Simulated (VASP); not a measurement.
# YbBe5 (F-43m) in VASP: further runs

Runs on YbBe5. Level: PBE. Tasks: single point.

All numbers are computed with VASP 6.6.1; they aren't measurements. Logs are shortened: lines on timing, memory, paths and dates and some standing lists are left out, and cuts for length are marked.

## 1. The cell of the first run

It takes space group F-43m (No. 216, cubic). The conventional cell has a = 6.392 Å, b = 6.392 Å, c = 6.392 Å, α = 90.00°, β = 90.00°, γ = 90.00°. Within 3.5 Å of Yb (site symmetry -43m) lie 16 Be at 2.65 to 2.77 Å. Within 3.5 Å of Be (site symmetry -43m) lie 12 Be at 2.65 Å and 4 Yb at 2.77 Å. Within 3.0 Å of Be (site symmetry 3m) lie 9 Be at 2.23 to 2.65 Å and 3 Yb at 2.65 Å.

## 2. Single point, PBE

INCAR reads:

```
PREC = Accurate
ENCUT = 520
EDIFF = 1E-6
ISMEAR = 0
SIGMA = 0.1
LREAL = False
LASPH = True
NELM = 80
ALGO = Normal
ISIF = 2
LWAVE = False
LCHARG = False
GGA = PE
NBANDS = 26
```

KPOINTS reads:

```
Automatic mesh
0
Gamma
  6 6 6
```

POSCAR reads:

```
YbBe5
1.0
    0.0000000000      3.1959865900      3.1959865900
    3.1959865900      0.0000000000      3.1959865900
    3.1959865900      3.1959865900      0.0000000000
Yb Be
1 5
Direct
    0.0000000000      0.0000000000      0.0000000000
    0.2500000000      0.2500000000      0.2500000000
    0.1295901500      0.6234699500      0.6234699500
    0.6234699500      0.6234699500      0.6234699500
    0.6234699500      0.6234699500      0.1295901500
    0.6234699500      0.1295901500      0.6234699500
```

Potentials or basis: VASP PAW PBE potentials, release 64 (Yb, Be).

Command:

```console
> cat potpaw_PBE.64/Yb/POTCAR potpaw_PBE.64/Be/POTCAR > POTCAR
> mpirun -np 1 vasp_std > vasp.out
```

OUTCAR:

```text
PREC = Accurate
   ENCUT = 520
   EDIFF = 1E-6
   ISMEAR = 0
   LREAL = False
   LASPH = True
   NELM = 80
   ISIF = 2
   GGA = PE

 ion  position               nearest neighbor table
   1  0.000  0.000  0.000-   4 2.65   5 2.65   6 2.65   3 2.65   4 2.65   5 2.65   3 2.65   4 2.65
                             6 2.65   3 2.65   5 2.65   6 2.65   2 2.77   2 2.77   2 2.77   2 2.77
   2  0.250  0.250  0.250-   1 2.77   1 2.77   1 2.77   1 2.77
   3  0.130  0.623  0.623-   4 2.23   5 2.23   6 2.23   6 2.29   5 2.29   4 2.29   1 2.65   1 2.65
                             1 2.65
   4  0.623  0.623  0.623-   3 2.23   5 2.23   6 2.23   3 2.29   6 2.29   5 2.29   1 2.65   1 2.65
                             1 2.65
   5  0.623  0.623  0.130-   3 2.23   4 2.23   6 2.23   6 2.29   3 2.29   4 2.29   1 2.65   1 2.65
                             1 2.65
   6  0.623  0.130  0.623-   3 2.23   4 2.23   5 2.23   3 2.29   5 2.29   4 2.29   1 2.65   1 2.65
                             1 2.65

  LATTYP: Found a face centered cubic cell.
 ALAT       =     6.3919731800

  Lattice vectors:

 A1 = (   0.0000000000,   3.1959865900,   3.1959865900)
 A2 = (   3.1959865900,   0.0000000000,   3.1959865900)
 A3 = (   3.1959865900,   3.1959865900,   0.0000000000)

Analysis of symmetry for initial positions (statically):
=====================================================================
 Subroutine PRICEL returns:
 Original cell was already a primitive cell.

 Routine SETGRP: Setting up the symmetry group for a
 face centered cubic supercell.

 Subroutine GETGRP returns: Found 24 space group operations
 (whereof 24 operations were pure point group operations)
 out of a pool of 48 trial point group operations.

The static configuration has the point symmetry T_d .

Analysis of symmetry for dynamics (positions and initial velocities):
=====================================================================
 Subroutine PRICEL returns:
 Original cell was already a primitive cell.

 Routine SETGRP: Setting up the symmetry group for a
 face centered cubic supercell.

 Subroutine GETGRP returns: Found 24 space group operations
 (whereof 24 operations were pure point group operations)
 out of a pool of 48 trial point group operations.

The dynamic configuration has the point symmetry T_d .

 Subroutine INISYM returns: Found 24 space group operations
 (whereof 24 operations are pure point group operations),
 and found     1 'primitive' translations

----------------------------------------------------------------------------------------

                                     Primitive cell

  volume of cell :      65.2897

  direct lattice vectors                    reciprocal lattice vectors
     0.000000000  3.195986590  3.195986590    -0.156446213  0.156446213  0.156446213
     3.195986590  0.000000000  3.195986590     0.156446213 -0.156446213  0.156446213
     3.195986590  3.195986590  0.000000000     0.156446213  0.156446213 -0.156446213

  length of vectors
     4.519807581  4.519807581  4.519807581     0.270972790  0.270972790  0.270972790

  position of ions in fractional coordinates (direct lattice)
     0.000000000  0.000000000  0.000000000
     0.250000000  0.250000000  0.250000000
     0.129590150  0.623469950  0.623469950
     0.623469950  0.623469950  0.623469950
     0.623469950  0.623469950  0.129590150
     0.623469950  0.129590150  0.623469950

  ion indices of the primitive-cell ions
   primitive index   ion index
                 1           1
                 2           2
                 3           3
                 4           4
                 5           5
                 6           6

----------------------------------------------------------------------------------------

 KPOINTS: Automatic mesh

Automatic generation of k-mesh.
 Grid dimensions read from file:
 generate k-points for:    6    6    6

 Generating k-lattice:

  Cartesian coordinates                     Fractional coordinates (reciprocal lattice)
    -0.026074369  0.026074369  0.026074369     0.166666667  0.000000000  0.000000000
     0.026074369 -0.026074369  0.026074369     0.000000000  0.166666667  0.000000000
     0.026074369  0.026074369 -0.026074369     0.000000000  0.000000000  0.166666667

  Length of vectors
     0.045162132  0.045162132  0.045162132

  Shift w.r.t. Gamma in fractional coordinates (k-lattice)
     0.000000000  0.000000000  0.000000000

 Subroutine IBZKPT returns following result:
 ===========================================

 Found     16 irreducible k-points:

 Following reciprocal coordinates:
            Coordinates               Weight
  0.000000  0.000000  0.000000      1.000000
  0.166667  0.000000  0.000000      8.000000
  0.333333  0.000000  0.000000      8.000000
  0.500000  0.000000  0.000000      4.000000
  0.166667  0.166667  0.000000      6.000000
  0.333333  0.166667  0.000000     24.000000
[... 8 lines left out ...]
 -0.333333  0.333333  0.166667     24.000000
 -0.333333  0.500000  0.166667     12.000000
   k-points           NKPTS =     16   k-points in BZ     NKDIM =     16   number of bands    NBANDS=     26
   number of dos      NEDOS =    301   number of ions     NIONS =      6
   total plane-waves  NPLWV =  46656
   dimension x,y,z NGX =    36 NGY =   36 NGZ =   36
   dimension x,y,z NGXF=    72 NGYF=   72 NGZF=   72
   ions per type =               1   5
   NGX,Y,Z   is equivalent  to a cutoff of  13.24, 13.24, 13.24 a.u.
   NGXF,Y,Z  is equivalent  to a cutoff of  26.48, 26.48, 26.48 a.u.
 SYSTEM =  unknown system
   PREC   = accura    normal or accurate (medium, high low for compatibility)
   ISTART =      0    job   : 0-new  1-cont  2-samecut
   ICHARG =      2    charge: 1-file 2-atom 10-const
   ISPIN  =      1    spin polarized calculation?
   LNONCOLLINEAR =      F non collinear calculations
   LSORBIT =      F    spin-orbit coupling
   LASPH  =      T    aspherical Exc in radial PAW
   ENCUT  =  520.0 eV  38.22 Ry    6.18 a.u.   8.40  8.40  8.40*2*pi/ulx,y,z
   NELM   =     80;   NELMIN=  2; NELMDL= -5     # of ELM steps
   EDIFF  = 0.1E-05   stopping-criterion for ELM
   LREAL  =      F    real-space projection
   EDIFFG = 0.1E-04   stopping-criterion for IOM
   NSW    =      0    number of steps for IOM
   IBRION =     -1    ionic relax: 0-MD 1-quasi-New 2-CG
   NFREE  =      0    steps in history (QN), initial steepest desc. (CG)
   ISIF   =      2    stress and relaxation
   ISYM   =      2    0-nonsym 1-usesym 2-fastsym
   POTIM  = 0.5000    time-step for ionic-motion
   TEBEG  =    0.0;   TEEND  =   0.0 temperature during run
   PSTRESS=    0.0 pullay stress
   NELECT =      34.0000    total number of electrons
   NUPDOWN=      -1.0000    fix difference up-down
   EMIN   =  10.00;   EMAX   =-10.00  energy-range for DOS
   EFERMI =   0.00;   METHOD = LEGACY
   ISMEAR =     0;   SIGMA  =   0.10  broadening in eV -4-tet -1-fermi 0-gaus
   EFERMI_NEDOS =   21; number of points for ismear=-14 and -15
   IALGO  =     38    algorithm
   IMIX   =      4    mixing-type and parameters
     AMIX     =   0.40;   BMIX     =  1.00
     AMIX_MAG =   1.60;   BMIX_MAG =  1.00
  volume/ion in A,a.u.               =      10.88        73.43
  Fermi-wavevector in a.u.,A,eV,Ry     =   1.317102  2.488963 23.602823  1.734759
  Thomas-Fermi vector in A             =   2.447167
   LORBIT       =      0    0 simple, 1 ext, 2 COOP (PROOUT), +10 PAW based schemes
   GGA     = PE    functional components
   LHFCALC =     F    Hartree Fock is set to
   AEXX    =    0.0000 exact exchange contribution
   IVDW    =     0    specifies the selected vdW correction
   LEPSILON=     F    determine dielectric tensor
   LRPA    =     F    only Hartree local field effects (RPA)
 non-spin polarized calculation
 Gauss-broadening in eV      SIGMA  =   0.10
  energy-cutoff  :      520.00
  volume of cell :       65.29
 maximum number of plane-waves:      1807
 NGX is ok and might be reduce to    36
   NGX = 17   NGY = 17   NGZ = 17

 number of electron      34.0000008 magnetization

 Free energy of the ion-electron system (eV)
  ---------------------------------------------------
  ext. energy  EPLUGINS =         0.00000000
  ---------------------------------------------------
  free energy    TOTEN  =       -20.66603663 eV

  energy without entropy =      -20.64997468  energy(sigma->0) =      -20.65800566

 E-fermi :   4.9474     XC(G=0): -10.8632

 val. band max:        4.9374229695   @ k =  -0.3333   0.1667   0.0000
 cond. band min:       5.0364959475   @ k =   0.5000   0.0000   0.0000
 fundamental gap:      0.0990729780
 Fermi energy:         4.9474023042

 k-point     1 :       0.0000    0.0000    0.0000
  band No.  band energies     occupation
      1     -46.1387      2.00000
      2     -18.5016      2.00000
      3     -18.5016      2.00000
      4     -18.5016      2.00000
      5      -4.2820      2.00000
      6       1.6865      2.00000
[... 18 lines left out ...]
     25      10.2395      0.00000
     26      15.7646      0.00000

 k-point     2 :       0.1667    0.0000    0.0000
  band No.  band energies     occupation
      1     -46.1385      2.00000
      2     -18.5203      2.00000
      3     -18.5049      2.00000
      4     -18.5049      2.00000
      5      -3.9771      2.00000
      6       0.9941      2.00000
[... 18 lines left out ...]
     25      10.3610      0.00000
     26      15.0452      0.00000

 k-point     3 :       0.3333    0.0000    0.0000
  band No.  band energies     occupation
      1     -46.1380      2.00000
      2     -18.5573      2.00000
      3     -18.5115      2.00000
      4     -18.5115      2.00000
      5      -3.1207      2.00000
      6      -0.3993      2.00000
[... 340 lines left out ...]
 k-point    15 :      -0.3333    0.3333    0.1667
  band No.  band energies     occupation
      1     -46.1375      2.00000
      2     -18.5610      2.00000
      3     -18.5434      2.00000
      4     -18.5258      2.00000
      5      -1.4710      2.00000
      6      -1.0855      2.00000
[... 18 lines left out ...]
     25      12.6102      0.00000
     26      13.0429      0.00000

 k-point    16 :      -0.3333    0.5000    0.1667
  band No.  band energies     occupation
      1     -46.1374      2.00000
      2     -18.5631      2.00000
      3     -18.5426      2.00000
      4     -18.5325      2.00000
      5      -1.4358      2.00000
      6      -0.6247      2.00000
[... 18 lines left out ...]
     25      11.8311      0.00000
     26      13.3949      0.00000

------------------------ aborting loop because EDIFF is reached ----------------------------------------

  FORCE on cell =-STRESS in cart. coord.  units (eV):
  Direction    XX          YY          ZZ          XY          YZ          ZX
  --------------------------------------------------------------------------------------
  -------------------------------------------------------------------------------------
  Total        2.4288933      2.4288933      2.4288933      0.0000000      0.0000000     -0.0000000
  in kB       59.6038324     59.6038324     59.6038324      0.0000000      0.0000000     -0.0000000
  external PRESSURE =      59.6038324 kB  Pullay stress =       0.0000000 kB

 VOLUME and BASIS-vectors are now :
 -----------------------------------------------------------------------------
  energy-cutoff  :      520.00
  volume of cell :       65.29
      direct lattice vectors                 reciprocal lattice vectors
     0.000000000  3.195986590  3.195986590    -0.156446213  0.156446213  0.156446213
     3.195986590  0.000000000  3.195986590     0.156446213 -0.156446213  0.156446213
     3.195986590  3.195986590  0.000000000     0.156446213  0.156446213 -0.156446213

 POSITION                                       TOTAL-FORCE (eV/Angst)
 -----------------------------------------------------------------------------------
      0.00000      0.00000      0.00000         0.000000      0.000000      0.000000
      1.59799      1.59799      1.59799         0.000000      0.000000      0.000000
      3.98520      2.40677      2.40677         0.006176     -0.006176     -0.006176
      3.98520      3.98520      3.98520         0.006176      0.006176      0.006176
      2.40677      2.40677      3.98520        -0.006176     -0.006176      0.006176
      2.40677      3.98520      2.40677        -0.006176      0.006176     -0.006176
 -----------------------------------------------------------------------------------
    total drift:                                0.000000      0.000000      0.000001

  FREE ENERGIE OF THE ION-ELECTRON SYSTEM (eV)
  ---------------------------------------------------
  free  energy   TOTEN  =       -20.6660366290 eV

  energy  without entropy=      -20.6499746842  energy(sigma->0) =      -20.65800566
```

It took 2.2 min on 1 thread of Intel Xeon Platinum 8259CL at 2.50GHz (Skylake/Cascade Lake), shared host; peak memory 0.22 GiB.

What came out:

* Free energy: -20.6660 eV
* Pressure: 6.0 GPa
* Largest force: 0.011 eV/Å
* Band gap on the k mesh: zero (band 17 reaches 5.44 eV, above the bottom of band 18 at 4.44 eV)

Forces on the atoms (eV/Å):
```
Yb   0.000  0.000  0.000
Be   0.000  0.000  0.000
Be   0.006 -0.006 -0.006
Be   0.006  0.006  0.006
Be  -0.006 -0.006  0.006
Be  -0.006  0.006 -0.006
```

Caveat: spin-orbit coupling is left out, which moves the levels of the heavy elements; without U or exact exchange the f levels are misplaced, which can close gaps and shift moments and volumes.

## 3. Single point, PBE

This run uses another cell than the first one, of 11.57 Å³/atom, 1.063 times its volume.

Changes to INCAR since step 2:

```diff
@@ -11,4 +11,6 @@
 LWAVE = False
-LCHARG = False
+LCHARG = True
 GGA = PE
+LELF = True
+LVHAR = True
 NBANDS = 26
```

KPOINTS is that of step 2.

POSCAR reads:

```
YbBe5
1.0
    0.0000000000      3.2617392890      3.2617392890
    3.2617392890      0.0000000000      3.2617392890
    3.2617392890      3.2617392890      0.0000000000
Yb Be
1 5
Direct
    0.0000000000      0.0000000000      0.0000000000
    0.2500000000      0.2500000000      0.2500000000
    0.1300666386      0.6233111205      0.6233111205
    0.6233111205      0.6233111205      0.6233111205
    0.6233111205      0.6233111205      0.1300666386
    0.6233111205      0.1300666386      0.6233111205
```

Potentials or basis: VASP PAW PBE potentials, release 64 (Yb, Be).

Command:

```console
> cat potpaw_PBE.64/Yb/POTCAR potpaw_PBE.64/Be/POTCAR > POTCAR
> mpirun -np 1 vasp_std > vasp.out
```

It took 2.3 min on 1 thread of Intel Xeon Platinum 8259CL at 2.50GHz (Skylake/Cascade Lake), shared host; peak memory 0.22 GiB.

It converged, with:

| Item | Value |
| --- | --- |
| Free energy | -20.7396 eV |
| Pressure | -0.4 GPa |
| Largest force | 0.054 eV/Å |
| Band gap on the k mesh | zero (band 17 reaches 5.04 eV, above the bottom of band 18 at 4.08 eV) |

Forces in eV/Å, atoms in the order of the input:
```
Yb   0.000  0.000  0.000
Be   0.000  0.000  0.000
Be   0.031 -0.031 -0.031
Be   0.031  0.031  0.031
Be  -0.031 -0.031  0.031
Be  -0.031  0.031 -0.031
```

Levels at points of the mesh, in eV from the Fermi level:
```
           k point  band 14  band 15  band 16  band 17  band 18  band 19  band 20  band 21
(0.00, 0.00, 0.00)    -0.47    -0.47    -0.47    -0.47    -0.47     1.64     1.64     1.64
(0.50, 0.00, 0.00)    -0.51    -0.47    -0.41     0.05     0.05     1.08     1.82     1.82
(0.50, 0.50, 0.00)    -0.51    -0.50    -0.42    -0.42     1.65     2.61     2.61     3.63
```

Caveat: spin-orbit coupling is left out, which moves the levels of the heavy elements; without U or exact exchange the f levels are misplaced, which can close gaps and shift moments and volumes. Spin polarisation is off, so any magnetic state and its effect on volume and gap are missing.
